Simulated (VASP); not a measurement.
# Al5Cl (P6/mmm) in VASP: relaxation of cell and atoms with PBE

Aim: the relaxation of cell and atoms of Al5Cl with PBE.

All numbers are computed with VASP 6.6.1; they aren't measurements. Logs are shortened: lines on timing, memory, paths and dates and some standing lists are left out, and cuts for length are marked.

## Step 1: The cell of the first run

It takes space group P6/mmm (No. 191, hexagonal). Conventional cell: a = 5.474 Å, b = 5.474 Å, c = 4.630 Å, α = 90.00°, β = 90.00°, γ = 120.00°. Al (site symmetry -6m2) has 9 Al at 2.80 to 3.16 Å and 3 Cl at 3.16 Å within 3.7 Å. Within 3.6 Å of Al (site symmetry mmm) lie 8 Al at 2.74 to 2.80 Å and 4 Cl at 3.58 Å. Cl (site symmetry 6/mmm) has 18 Al at 3.16 to 3.58 Å within 4.2 Å.

The cell was generated, and may not be a known phase.

## Step 2: Relaxation of cell and atoms, PBE

File INCAR:

```
ALGO = Normal ; EDIFF = 1E-7
EDIFFG = -0.01 ; ENCUT = 500
GGA = PE ; GGA_COMPAT = F
IBRION = 2 ; ISIF = 3
ISMEAR = 0 ; LASPH = T
LCHARG = F ; LREAL = F
LWAVE = F ; NELM = 120
NELMIN = 4 ; NSW = 100
PREC = Accurate ; SIGMA = 0.1
```

File KPOINTS:

```
k-points
0
Gamma
  12 12 8
```

File POSCAR:

```
Al5Cl
1.0
    5.4742416181      0.0000000000      0.0000000000
   -2.7371208091      4.7408323077      0.0000000000
    0.0000000000      0.0000000000      4.6298646150
Al Cl
5 1
Direct
    0.6666666667      0.3333333333      0.0000000000
    0.5000000000      0.0000000000      0.5000000000
    0.5000000000      0.5000000000      0.5000000000
    0.0000000000      0.5000000000      0.5000000000
    0.3333333333      0.6666666667      0.0000000000
    0.0000000000      0.0000000000      0.0000000000
```

Potentials or basis: VASP PAW PBE potentials, release 64 (Al, Cl).

Launch:

```
$ cat potpaw_PBE.64/Al/POTCAR potpaw_PBE.64/Cl/POTCAR > POTCAR
$ mpirun -np 1 vasp_std > vasp.out
```

OUTCAR:

```text
EDIFF = 1E-7
   EDIFFG = -0.01
   ENCUT = 500
   GGA = PE
   IBRION = 2
   ISIF = 3
   ISMEAR = 0
   LASPH = T
   LREAL = F
   NELM = 120
   NELMIN = 4
   NSW = 100
   PREC = Accurate

 ion  position               nearest neighbor table
   1  0.667  0.333  0.000-   4 2.80   4 2.80   2 2.80   2 2.80   3 2.80   3 2.80   5 3.16   5 3.16
                             5 3.16
   2  0.500  0.000  0.500-   4 2.74   4 2.74   3 2.74   3 2.74   1 2.80   5 2.80   1 2.80   5 2.80

   3  0.500  0.500  0.500-   4 2.74   4 2.74   2 2.74   2 2.74   1 2.80   5 2.80   1 2.80   5 2.80

   4  0.000  0.500  0.500-   2 2.74   2 2.74   3 2.74   3 2.74   1 2.80   5 2.80   1 2.80   5 2.80

   5  0.333  0.667  0.000-   4 2.80   4 2.80   2 2.80   2 2.80   3 2.80   3 2.80   1 3.16   1 3.16
                             1 3.16
   6  0.000  0.000  0.000-

  LATTYP: Found a hexagonal cell.
 ALAT       =     5.4742416181
 C/A-ratio  =     0.8457545242

  Lattice vectors:

 A1 = (   5.4742416181,   0.0000000000,   0.0000000000)
 A2 = (  -2.7371208091,   4.7408323077,   0.0000000000)
 A3 = (   0.0000000000,   0.0000000000,   4.6298646150)

Analysis of symmetry for initial positions (statically):
=====================================================================
 Subroutine PRICEL returns:
 Original cell was already a primitive cell.

 Routine SETGRP: Setting up the symmetry group for a
 hexagonal supercell.

 Subroutine GETGRP returns: Found 24 space group operations
 (whereof 24 operations were pure point group operations)
 out of a pool of 24 trial point group operations.

The static configuration has the point symmetry D_6h.

Analysis of symmetry for dynamics (positions and initial velocities):
=====================================================================
 Subroutine PRICEL returns:
 Original cell was already a primitive cell.

 Routine SETGRP: Setting up the symmetry group for a
 hexagonal supercell.

 Subroutine GETGRP returns: Found 24 space group operations
 (whereof 24 operations were pure point group operations)
 out of a pool of 24 trial point group operations.

The dynamic configuration has the point symmetry D_6h.

 Subroutine INISYM returns: Found 24 space group operations
 (whereof 24 operations are pure point group operations),
 and found     1 'primitive' translations

----------------------------------------------------------------------------------------

                                     Primitive cell

  volume of cell :     120.1564

  direct lattice vectors                    reciprocal lattice vectors
     5.474241618  0.000000000  0.000000000     0.182673705  0.105466713  0.000000000
    -2.737120809  4.740832308  0.000000000     0.000000000  0.210933426  0.000000000
     0.000000000  0.000000000  4.629864615     0.000000000  0.000000000  0.215989037

  length of vectors
     5.474241618  5.474241618  4.629864615     0.210933426  0.210933426  0.215989037

  position of ions in fractional coordinates (direct lattice)
     0.666666667  0.333333333  0.000000000
     0.500000000  0.000000000  0.500000000
     0.500000000  0.500000000  0.500000000
     0.000000000  0.500000000  0.500000000
     0.333333333  0.666666667  0.000000000
     0.000000000  0.000000000  0.000000000

  ion indices of the primitive-cell ions
   primitive index   ion index
                 1           1
                 2           2
                 3           3
                 4           4
                 5           5
                 6           6

----------------------------------------------------------------------------------------

 KPOINTS: k-points

Automatic generation of k-mesh.
 Grid dimensions read from file:
 generate k-points for:   12   12    8

 Generating k-lattice:

  Cartesian coordinates                     Fractional coordinates (reciprocal lattice)
     0.015222809  0.008788893  0.000000000     0.083333333 -0.000000000  0.000000000
     0.000000000  0.017577785  0.000000000     0.000000000  0.083333333  0.000000000
     0.000000000  0.000000000  0.026998630     0.000000000  0.000000000  0.125000000

  Length of vectors
     0.017577785  0.017577785  0.026998630

  Shift w.r.t. Gamma in fractional coordinates (k-lattice)
     0.000000000  0.000000000  0.000000000

 Subroutine IBZKPT returns following result:
 ===========================================

 Found     95 irreducible k-points:

 Following reciprocal coordinates:
            Coordinates               Weight
  0.000000  0.000000  0.000000      1.000000
  0.083333  0.000000  0.000000      6.000000
  0.166667  0.000000  0.000000      6.000000
  0.250000  0.000000  0.000000      6.000000
  0.333333  0.000000  0.000000      6.000000
  0.416667  0.000000  0.000000      6.000000
[... 16 lines left out ...]
  0.250000  0.000000  0.125000     12.000000
  0.333333  0.000000  0.125000     12.000000
 [... further k-points ...]
   k-points           NKPTS =     95   k-points in BZ     NKDIM =     95   number of bands    NBANDS=     15
   number of dos      NEDOS =    301   number of ions     NIONS =      6
   total plane-waves  NPLWV =  57600
   dimension x,y,z NGX =    40 NGY =   40 NGZ =   36
   dimension x,y,z NGXF=    80 NGYF=   80 NGZF=   72
   ions per type =               5   1
   NGX,Y,Z   is equivalent  to a cutoff of  12.15, 12.15, 12.93 a.u.
   NGXF,Y,Z  is equivalent  to a cutoff of  24.30, 24.30, 25.85 a.u.
 SYSTEM =  unknown system
   PREC   = accura    normal or accurate (medium, high low for compatibility)
   ISTART =      0    job   : 0-new  1-cont  2-samecut
   ICHARG =      2    charge: 1-file 2-atom 10-const
   ISPIN  =      1    spin polarized calculation?
   LNONCOLLINEAR =      F non collinear calculations
   LSORBIT =      F    spin-orbit coupling
   LASPH  =      T    aspherical Exc in radial PAW
   ENCUT  =  500.0 eV  36.75 Ry    6.06 a.u.   9.98  9.98  8.44*2*pi/ulx,y,z
   NELM   =    120;   NELMIN=  4; NELMDL= -5     # of ELM steps
   EDIFF  = 0.1E-06   stopping-criterion for ELM
   LREAL  =      F    real-space projection
   EDIFFG = -.1E-01   stopping-criterion for IOM
   NSW    =    100    number of steps for IOM
   IBRION =      2    ionic relax: 0-MD 1-quasi-New 2-CG
   NFREE  =      1    steps in history (QN), initial steepest desc. (CG)
   ISIF   =      3    stress and relaxation
   ISYM   =      2    0-nonsym 1-usesym 2-fastsym
   POTIM  = 0.5000    time-step for ionic-motion
   TEBEG  =    0.0;   TEEND  =   0.0 temperature during run
   PSTRESS=    0.0 pullay stress
   NELECT =      22.0000    total number of electrons
   NUPDOWN=      -1.0000    fix difference up-down
   EMIN   =  10.00;   EMAX   =-10.00  energy-range for DOS
   EFERMI =   0.00;   METHOD = LEGACY
   ISMEAR =     0;   SIGMA  =   0.10  broadening in eV -4-tet -1-fermi 0-gaus
   EFERMI_NEDOS =   21; number of points for ismear=-14 and -15
   IALGO  =     38    algorithm
   IMIX   =      4    mixing-type and parameters
     AMIX     =   0.40;   BMIX     =  1.00
     AMIX_MAG =   1.60;   BMIX_MAG =  1.00
  volume/ion in A,a.u.               =      20.03       135.14
  Fermi-wavevector in a.u.,A,eV,Ry     =   0.929609  1.756705 11.757775  0.864172
  Thomas-Fermi vector in A             =   2.055909
   LORBIT       =      0    0 simple, 1 ext, 2 COOP (PROOUT), +10 PAW based schemes
   GGA     = PE    functional components
   LHFCALC =     F    Hartree Fock is set to
   AEXX    =    0.0000 exact exchange contribution
   IVDW    =     0    specifies the selected vdW correction
   LEPSILON=     F    determine dielectric tensor
   LRPA    =     F    only Hartree local field effects (RPA)
 conjugate gradient relaxation of ions
 non-spin polarized calculation
 Gauss-broadening in eV      SIGMA  =   0.10
  energy-cutoff  :      500.00
  volume of cell :      120.16
 maximum number of plane-waves:      3076
 NGX is ok and might be reduce to    40

--------------------------------------- Ionic step        1  -------------------------------------------

 number of electron      22.0000003 magnetization

 Free energy of the ion-electron system (eV)
  ---------------------------------------------------
  ext. energy  EPLUGINS =         0.00000000
  ---------------------------------------------------
  free energy    TOTEN  =       -19.72527232 eV

  energy without entropy =      -19.70954935  energy(sigma->0) =      -19.71741084

------------------------ aborting loop because EDIFF is reached ----------------------------------------

  FORCE on cell =-STRESS in cart. coord.  units (eV):
  Direction    XX          YY          ZZ          XY          YZ          ZX
  --------------------------------------------------------------------------------------
  -------------------------------------------------------------------------------------
  Total        0.3564763      0.3564763     -0.2079859     -0.0000000     -0.0000000      0.0000000
  in kB        4.7532913      4.7532913     -2.7733052     -0.0000000     -0.0000000      0.0000000
  external PRESSURE =       2.2444258 kB  Pullay stress =       0.0000000 kB
[... 145 lines left out ...]
  energy  without entropy=      -19.7139378750  energy(sigma->0) =      -19.72168717

--------------------------------------- Ionic step        5  -------------------------------------------

 number of electron      22.0000004 magnetization

 Free energy of the ion-electron system (eV)
  ---------------------------------------------------
  ext. energy  EPLUGINS =         0.00000000
  ---------------------------------------------------
  free energy    TOTEN  =       -19.72955532 eV

  energy without entropy =      -19.71418154  energy(sigma->0) =      -19.72186843

 E-fermi :   5.4451     XC(G=0):  -9.3949

 val. band max:        5.4422893097   @ k =   0.3333   0.2500   0.2500
 cond. band min:       5.4616403748   @ k =   0.0833   0.0833   0.1250
 fundamental gap:      0.0193510651
 Fermi energy:         5.4451208886

 k-point     1 :       0.0000    0.0000    0.0000
  band No.  band energies     occupation
      1      -9.5242      2.00000
      2      -3.6914      2.00000
      3       0.3893      2.00000
      4       1.2199      2.00000
      5       1.2199      2.00000
      6       1.5573      2.00000
      7       1.9368      2.00000
      8       1.9368      2.00000
      9       3.5284      2.00000
     10       3.8539      2.00000
     11       5.9188      0.00000
     12       5.9188      0.00000
     13       6.5797      0.00000
     14       8.0448      0.00000
     15       8.0448      0.00000
[... 397 lines left out ...]
 k-point    24 :       0.3333    0.0000    0.1250
  band No.  band energies     occupation
      1      -9.4768      2.00000
      2      -3.3666      2.00000
      3      -1.3825      2.00000
      4       0.4567      2.00000
      5       1.1556      2.00000
      6       2.1569      2.00000
      7       2.7000      2.00000
      8       3.2976      2.00000
      9       3.9420      2.00000
     10       4.1184      2.00000
     11       5.4776      0.64646
     12       5.7932      0.00000
     13       5.9306      0.00000
     14       7.2124      0.00000
     15       7.4980      0.00000

 [... further k-points ...]

------------------------ aborting loop because EDIFF is reached ----------------------------------------

  FORCE on cell =-STRESS in cart. coord.  units (eV):
  Direction    XX          YY          ZZ          XY          YZ          ZX
  --------------------------------------------------------------------------------------
  -------------------------------------------------------------------------------------
  Total       -0.0369725     -0.0369725     -0.0189666      0.0000000     -0.0000000      0.0000000
  in kB       -0.4895482     -0.4895482     -0.2511348      0.0000000     -0.0000000      0.0000000
  external PRESSURE =      -0.4100771 kB  Pullay stress =       0.0000000 kB
[... 21 lines left out ...]
  FREE ENERGIE OF THE ION-ELECTRON SYSTEM (eV)
  ---------------------------------------------------
  free  energy   TOTEN  =       -19.7295553188 eV

  energy  without entropy=      -19.7141815369  energy(sigma->0) =      -19.72186843

 reached required accuracy - stopping structural energy minimisation
```

It took 3.6 min on 1 thread of Oxide Virtual Turin-like, shared host; peak memory 0.28 GiB.

What came out:

- Free energy: -19.7296 eV
- Relaxed volume: 20.17 Å³/atom
- Relaxed cell: a = 5.527 Å, b = 5.527 Å, c = 4.574 Å, α = 90.00°, β = 90.00°, γ = 120.00°
- Space group after relaxing (to 0.1 Å): P6/mmm (No. 191)
- Energy gained by relaxing: 0.7 meV/atom
- Ionic steps: 5
- Pressure after relaxing: 0.0 GPa
- Band gap on the k mesh: zero (bands 11 and 12 overlap by 2.39 eV)

Step by step:
| step | energy change (eV) | largest force (eV/Å) | pressure (GPa) | volume (Å³) |
| --- | --- | --- | --- | --- |
| 1 | 0.0000 | 0.0000 | 0.22 | 120.16 |
| 2 | -0.0019 | 0.0000 | 0.03 | 120.64 |
| 3 | -0.0030 | 0.0000 | -0.31 | 121.51 |
| 4 | -0.0042 | 0.0000 | -0.13 | 121.16 |
| 5 | -0.0043 | 0.0000 | -0.04 | 121.00 |

Final structure:
```
Al Cl
1.0
     5.52707    0.00000    0.00000
    -2.76354    4.78659    0.00000
     0.00000    0.00000    4.57375
Al Cl
5 1
Direct
  0.66667 0.33333 0.00000
  0.50000 0.00000 0.50000
  0.50000 0.50000 0.50000
  0.00000 0.50000 0.50000
  0.33333 0.66667 0.00000
  0.00000 0.00000 0.00000
```
